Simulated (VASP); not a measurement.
# HfS2 in VASP: single point with PBE+D3(BJ)

Aim: the single point of HfS2 with PBE+D3(BJ).

All numbers are computed with VASP 6.6.1; they aren't measurements. Logs are shortened: lines on timing, memory, paths and dates and some standing lists are left out, and cuts for length are marked.

### Step 1. The cell of the first run

The cell holds a slab with vacuum, 3 atoms: a = 3.633 Å, b = 3.633 Å, c = 23.980 Å, α = 90.00°, β = 90.00°, γ = 120.00°.

### Step 2. Single point, PBE+D3(BJ)

INCAR reads:

```
SYSTEM = HfS2
PREC = Accurate
ENCUT = 400
EDIFF = 1E-6
ISMEAR = 0
SIGMA = 0.04
LREAL = .False.
LASPH = .True.
NELM = 120
ALGO = Normal
ISIF = 2
LWAVE = .False.
LCHARG = .False.
LDIPOL = .True.
IDIPOL = 3
DIPOL = 0.5 0.5 0.368
GGA = PE
IVDW = 12
NBANDS = 18
GGA_COMPAT = .False.
NELMDL = -8
```

KPOINTS reads:

```
Automatic mesh
0
Gamma
  12 12 1
  0 0 0
```

POSCAR reads:

```
HfS2
1.0
    3.6331512027      0.0000000000      0.0000000000
   -1.8165756014      3.1464012374      0.0000000000
    0.0000000000      0.0000000000     23.9800000000
S Hf
2 1
Direct
    0.3333333333      0.6666666667      0.3081459049
    0.6666666667      0.3333333333      0.4287878493
    0.0000000000      0.0000000000      0.3685579722
```

Potentials or basis: VASP PAW PBE potentials, release 64 (S, Hf_pv).

The run is started by

```sh
> cat potpaw_PBE.64/S/POTCAR potpaw_PBE.64/Hf_pv/POTCAR > POTCAR
> mpirun -np 1 vasp_std > vasp.out
```

OUTCAR:

```text
SYSTEM = HfS2
   PREC = Accurate
   ENCUT = 400
   EDIFF = 1E-6
   ISMEAR = 0
   LREAL = .False.
   LASPH = .True.
   NELM = 120
   ISIF = 2
   GGA = PE
   IVDW = 12
   NELMDL = -8
 IVDW          = 12

 ion  position               nearest neighbor table
   1  0.333  0.667  0.308-   3 2.55   3 2.55   3 2.55
   2  0.667  0.333  0.429-   3 2.55   3 2.55   3 2.55
   3  0.000  0.000  0.369-   2 2.55   2 2.55   2 2.55   1 2.55   1 2.55   1 2.55

  LATTYP: Found a hexagonal cell.
 ALAT       =     3.6331512027
 C/A-ratio  =     6.6003308594

  Lattice vectors:

 A1 = (   3.6331512027,   0.0000000000,   0.0000000000)
 A2 = (  -1.8165756014,   3.1464012374,   0.0000000000)
 A3 = (   0.0000000000,   0.0000000000,  23.9800000000)

Analysis of symmetry for initial positions (statically):
=====================================================================
 Subroutine PRICEL returns:
 Original cell was already a primitive cell.

 Routine SETGRP: Setting up the symmetry group for a
 hexagonal supercell.

 Subroutine GETGRP returns: Found  6 space group operations
 (whereof  6 operations were pure point group operations)
 out of a pool of 24 trial point group operations.

The static configuration has the point symmetry C_3v.

Analysis of symmetry for dynamics (positions and initial velocities):
=====================================================================
 Subroutine PRICEL returns:
 Original cell was already a primitive cell.

 Routine SETGRP: Setting up the symmetry group for a
 hexagonal supercell.

 Subroutine GETGRP returns: Found  6 space group operations
 (whereof  6 operations were pure point group operations)
 out of a pool of 24 trial point group operations.

The dynamic configuration has the point symmetry C_3v.

 Subroutine INISYM returns: Found  6 space group operations
 (whereof  6 operations are pure point group operations),
 and found     1 'primitive' translations

----------------------------------------------------------------------------------------

                                     Primitive cell

  volume of cell :     274.1238

  direct lattice vectors                    reciprocal lattice vectors
     3.633151203  0.000000000  0.000000000     0.275243155  0.158911710  0.000000000
    -1.816575601  3.146401237  0.000000000     0.000000000  0.317823419  0.000000000
     0.000000000  0.000000000 23.980000000     0.000000000  0.000000000  0.041701418

  length of vectors
     3.633151203  3.633151203 23.980000000     0.317823419  0.317823419  0.041701418

  position of ions in fractional coordinates (direct lattice)
     0.333333333  0.666666667  0.308145905
     0.666666667  0.333333333  0.428787849
     0.000000000  0.000000000  0.368557972

  ion indices of the primitive-cell ions
   primitive index   ion index
                 1           1
                 2           2
                 3           3

----------------------------------------------------------------------------------------

 KPOINTS: Automatic mesh

Automatic generation of k-mesh.
 Grid dimensions read from file:
 generate k-points for:   12   12    1

 Generating k-lattice:

  Cartesian coordinates                     Fractional coordinates (reciprocal lattice)
     0.022936930  0.013242642  0.000000000     0.083333333  0.000000000  0.000000000
     0.000000000  0.026485285  0.000000000     0.000000000  0.083333333  0.000000000
     0.000000000  0.000000000  0.041701418     0.000000000  0.000000000  1.000000000

  Length of vectors
     0.026485285  0.026485285  0.041701418

  Shift w.r.t. Gamma in fractional coordinates (k-lattice)
     0.000000000  0.000000000  0.000000000

 Subroutine IBZKPT returns following result:
 ===========================================

 Found     19 irreducible k-points:

 Following reciprocal coordinates:
            Coordinates               Weight
  0.000000  0.000000  0.000000      1.000000
  0.083333 -0.000000  0.000000      6.000000
  0.166667 -0.000000  0.000000      6.000000
  0.250000 -0.000000  0.000000      6.000000
  0.333333 -0.000000  0.000000      6.000000
  0.416667 -0.000000  0.000000      6.000000
[... 11 lines left out ...]
  0.333333  0.250000  0.000000     12.000000
  0.333333  0.333333  0.000000      2.000000
   k-points           NKPTS =     19   k-points in BZ     NKDIM =     19   number of bands    NBANDS=     18
   number of dos      NEDOS =    301   number of ions     NIONS =      3
   total plane-waves  NPLWV =  92160
   dimension x,y,z NGX =    24 NGY =   24 NGZ =  160
   dimension x,y,z NGXF=    48 NGYF=   48 NGZF=  320
   ions per type =               2   1
   NGX,Y,Z   is equivalent  to a cutoff of  10.98, 10.98, 11.09 a.u.
   NGXF,Y,Z  is equivalent  to a cutoff of  21.96, 21.96, 22.18 a.u.
 SYSTEM =  HfS2
   PREC   = accura    normal or accurate (medium, high low for compatibility)
   ISTART =      0    job   : 0-new  1-cont  2-samecut
   ICHARG =      2    charge: 1-file 2-atom 10-const
   ISPIN  =      1    spin polarized calculation?
   LNONCOLLINEAR =      F non collinear calculations
   LSORBIT =      F    spin-orbit coupling
   LASPH  =      T    aspherical Exc in radial PAW
   ENCUT  =  400.0 eV  29.40 Ry    5.42 a.u.   5.92  5.92 39.11*2*pi/ulx,y,z
   NELM   =    120;   NELMIN=  2; NELMDL= -8     # of ELM steps
   EDIFF  = 0.1E-05   stopping-criterion for ELM
   LREAL  =      F    real-space projection
   EDIFFG = 0.1E-04   stopping-criterion for IOM
   NSW    =      0    number of steps for IOM
   IBRION =     -1    ionic relax: 0-MD 1-quasi-New 2-CG
   NFREE  =      0    steps in history (QN), initial steepest desc. (CG)
   ISIF   =      2    stress and relaxation
   ISYM   =      2    0-nonsym 1-usesym 2-fastsym
   POTIM  = 0.5000    time-step for ionic-motion
   TEBEG  =    0.0;   TEEND  =   0.0 temperature during run
   PSTRESS=    0.0 pullay stress
   NELECT =      22.0000    total number of electrons
   NUPDOWN=      -1.0000    fix difference up-down
   EMIN   =  10.00;   EMAX   =-10.00  energy-range for DOS
   EFERMI =   0.00;   METHOD = LEGACY
   ISMEAR =     0;   SIGMA  =   0.04  broadening in eV -4-tet -1-fermi 0-gaus
   EFERMI_NEDOS =   21; number of points for ismear=-14 and -15
   IALGO  =     38    algorithm
   IMIX   =      4    mixing-type and parameters
     AMIX     =   0.40;   BMIX     =  1.00
     AMIX_MAG =   1.60;   BMIX_MAG =  1.00
  volume/ion in A,a.u.               =      91.37       616.63
  Fermi-wavevector in a.u.,A,eV,Ry     =   0.706155  1.334440  6.784615  0.498655
  Thomas-Fermi vector in A             =   1.791860
   LORBIT       =      0    0 simple, 1 ext, 2 COOP (PROOUT), +10 PAW based schemes
   GGA     = PE    functional components
   LHFCALC =     F    Hartree Fock is set to
   AEXX    =    0.0000 exact exchange contribution
   IVDW    =    12    specifies the selected vdW correction
   LEPSILON=     F    determine dielectric tensor
   LRPA    =     F    only Hartree local field effects (RPA)
 non-spin polarized calculation
 Gauss-broadening in eV      SIGMA  =   0.04
  energy-cutoff  :      400.00
  volume of cell :      274.12
 maximum number of plane-waves:      5009
 NGX is ok and might be reduce to    24
   NGX = 11   NGY = 11   NGZ = 79

 number of electron      21.9999998 magnetization

 dipolmoment           0.000000      0.000000     -0.000910 electrons x Angstroem

 Free energy of the ion-electron system (eV)
  ---------------------------------------------------
  ext. energy  EPLUGINS =         0.00000000
  ---------------------------------------------------
  free energy    TOTEN  =       -22.92193698 eV

  energy without entropy =      -22.92193698  energy(sigma->0) =      -22.92193698

 E-fermi :  -3.8503     XC(G=0):  -2.7688

 val. band max:       -4.0477895705   @ k =   0.0000   0.0000   0.0000
 cond. band min:      -2.7645773995   @ k =   0.5000  -0.0000   0.0000
 fundamental gap:      1.2832121711
 Fermi energy:        -3.8503192151

 k-point     1 :       0.0000    0.0000    0.0000
  band No.  band energies     occupation
      1     -34.6995      2.00000
      2     -34.5879      2.00000
      3     -34.5879      2.00000
      4     -16.8551      2.00000
      5     -15.4614      2.00000
      6      -8.0984      2.00000
[... 10 lines left out ...]
     17       1.6995      0.00000
     18       1.9393      0.00000

 k-point     2 :       0.0833   -0.0000    0.0000
  band No.  band energies     occupation
      1     -34.6970      2.00000
      2     -34.6009      2.00000
      3     -34.5908      2.00000
      4     -16.7751      2.00000
      5     -15.4668      2.00000
      6      -8.0102      2.00000
[... 10 lines left out ...]
     17       1.6543      0.00000
     18       2.1066      0.00000

 k-point     3 :       0.1667   -0.0000    0.0000
  band No.  band energies     occupation
      1     -34.6903      2.00000
      2     -34.6359      2.00000
      3     -34.5988      2.00000
      4     -16.5502      2.00000
      5     -15.4807      2.00000
      6      -7.7747      2.00000
[... 10 lines left out ...]
     17       2.1056      0.00000
     18       2.5089      0.00000

 k-point     4 :       0.2500   -0.0000    0.0000
  band No.  band energies     occupation
      1     -34.6856      2.00000
      2     -34.6788      2.00000
      3     -34.6096      2.00000
      4     -16.2291      2.00000
      5     -15.4921      2.00000
      6      -7.6316      2.00000
[... 270 lines left out ...]
      4     -15.5204      2.00000
      5     -15.4864      2.00000
      6      -7.9917      2.00000
[... 10 lines left out ...]
     17       3.8441      0.00000
     18       4.0335      0.00000

 k-point    18 :       0.3333    0.2500    0.0000
  band No.  band energies     occupation
      1     -34.7423      2.00000
      2     -34.6876      2.00000
      3     -34.6589      2.00000
      4     -15.4927      2.00000
      5     -15.3661      2.00000
      6      -8.0716      2.00000
[... 10 lines left out ...]
     17       3.8308      0.00000
     18       4.2641      0.00000

 k-point    19 :       0.3333    0.3333    0.0000
  band No.  band energies     occupation
      1     -34.7189      2.00000
      2     -34.7187      2.00000
      3     -34.6577      2.00000
      4     -15.4116      2.00000
      5     -15.3948      2.00000
      6      -7.7599      2.00000
[... 10 lines left out ...]
     17       3.9315      0.00000
     18       5.1048      0.00000

------------------------ aborting loop because EDIFF is reached ----------------------------------------

 vacuum level on the upper side and lower side of the slab       (xc-potential included)        -0.023        -0.007

 Edisp (eV)   -0.68065

 E8    (eV) :    -0.3124

  FORCE on cell =-STRESS in cart. coord.  units (eV):
  Direction    XX          YY          ZZ          XY          YZ          ZX
  --------------------------------------------------------------------------------------
  -------------------------------------------------------------------------------------
  Total      -0.50538    -0.50538    -0.13272     0.00000     0.00000     0.00000
  in kB      -2.95383    -2.95383    -0.77568     0.00000     0.00000     0.00000
  external pressure =       -2.23 kB  Pullay stress =        0.00 kB

 VOLUME and BASIS-vectors are now :
 -----------------------------------------------------------------------------
  energy-cutoff  :      400.00
  volume of cell :      274.12
      direct lattice vectors                 reciprocal lattice vectors
     3.633151203  0.000000000  0.000000000     0.275243155  0.158911710  0.000000000
    -1.816575601  3.146401237  0.000000000     0.000000000  0.317823419  0.000000000
     0.000000000  0.000000000 23.980000000     0.000000000  0.000000000  0.041701418

 POSITION                                       TOTAL-FORCE (eV/Angst)
 -----------------------------------------------------------------------------------
     -0.00000      2.09760      7.38934         0.000000      0.000000      0.055973
      1.81658      1.04880     10.28233        -0.000000      0.000000     -0.017581
      0.00000      0.00000      8.83802        -0.000000      0.000000     -0.038392
 -----------------------------------------------------------------------------------
    total drift:                                0.000000     -0.000000     -0.000377

  FREE ENERGIE OF THE ION-ELECTRON SYSTEM (eV)
  ---------------------------------------------------
  free  energy   TOTEN  =       -23.6025867921 eV

  energy  without entropy=      -23.6025867921  energy(sigma->0) =      -23.60258679

 vacuum level on the upper side and lower side of the slab         2.252         2.271
```

Wall time 1.8 min (1 thread of Intel Xeon (Emerald Rapids), shared host); peak memory 0.3 GiB.

Results:

| Quantity | Value |
| --- | --- |
| Free energy | -23.6026 eV |
| Largest force | 0.056 eV/Å |
| Band gap on the k mesh | 1.28 eV (least direct gap 2.08 eV) |
| Dispersion energy per atom | -0.227 eV |

Forces in eV/Å, atoms in the order of the input:
```
S    0.000  0.000  0.056
S    0.000  0.000 -0.018
Hf   0.000  0.000 -0.038
```

Levels at points of the mesh, in eV from the valence-band top:
```tsv
k point	band 8	band 9	band 10	band 11	band 12	band 13	band 14	band 15
(0.00, 0.00, 0.00)	-2.60	-0.88	0.00	0.00	2.08	2.08	2.82	5.35
(0.50, 0.00, 0.00)	-2.39	-2.27	-1.28	-1.04	1.28	4.14	4.21	6.28
```

Caveat: spin-orbit coupling is left out, which moves the levels of the heavy elements.
